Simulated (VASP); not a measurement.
VN: single point with PBE

System: VN, a slab with vacuum.

```
V N
1.0
     2.71035    0.00000    0.00000
    -1.35517    3.51867    0.00000
     0.00000    0.00000   25.78338
V N
7 7
Cartesian
  1.3552 2.6096 7.5000
  1.3552 0.6568 9.2487
  0.0000 2.2226 10.9973
  0.0000 0.2697 12.7460
  1.3552 1.8355 14.4946
  0.0000 3.4013 16.2433
  0.0000 1.4484 17.9919
  0.0000 1.1113 7.7914
  1.3552 2.6771 9.5401
  1.3552 0.7242 11.2888
  0.0000 2.2900 13.0374
  0.0000 0.3371 14.7861
  1.3552 1.9029 16.5347
  0.0000 3.4687 18.2834
```

* Program: VASP 6.6.1
* Task: single point
* Functional: PBE
* Potentials or basis: VASP PAW PBE potentials, release 64 (V_sv, N)
* Cutoff: 520 eV
* k mesh: 14 × 10 × 1
* Occupations: gaussian, width 0.1 eV
* Spin: no spin polarisation
* Dipole correction: yes
* Further INCAR settings: ALGO = Normal; EDIFF = 1e-06; NBANDS = 76; ISYM = 0; NELMDL = -8

```
Largest force          : 1.349 eV/Å
Band gap on the k mesh : zero (bands 63 and 64 overlap by 0.42 eV)
```

Forces on the atoms (eV/Å):
```
V   -0.001  0.052  0.925
V    0.000  0.270 -0.522
V    0.000  0.086  0.019
V    0.000  0.002  0.015
V    0.001 -0.110  0.015
V    0.001  0.185  0.921
V    0.001 -1.245  0.149
N    0.000 -0.199 -0.657
N   -0.001 -0.133 -0.500
N    0.000 -0.036 -0.006
N    0.000  0.002 -0.019
N    0.000  0.085 -0.105
N   -0.001 -0.277  0.052
N    0.000  1.319 -0.287
```

Levels at points of the mesh, in eV from the Fermi level:
| k point | band 60 | band 61 | band 62 | band 63 | band 64 | band 65 | band 66 | band 67 |
| --- | --- | --- | --- | --- | --- | --- | --- | --- |
| (0.00, 0.00, 0.00) | -0.98 | -0.61 | -0.22 | 0.03 | 0.27 | 0.91 | 0.93 | 0.97 |
| (0.50, 0.00, 0.00) | -0.68 | -0.46 | -0.17 | 0.24 | 0.67 | 1.17 | 1.38 | 1.45 |
| (0.00, 0.50, 0.00) | -0.92 | -0.77 | -0.52 | -0.28 | -0.04 | 0.26 | 0.59 | 0.60 |
| (0.50, 0.50, 0.00) | -0.68 | -0.46 | -0.17 | 0.23 | 0.67 | 1.17 | 1.38 | 1.45 |

Wall time 54 min on 1 thread of Intel(R) Xeon(R) 6975P-C (Granite Rapids) (shared host), peak memory 0.95 GiB.

Caveat: the run has no spin polarisation. With open d or f shells a metallic result of PBE can be an artefact of self-interaction; +U or a hybrid may open a gap.
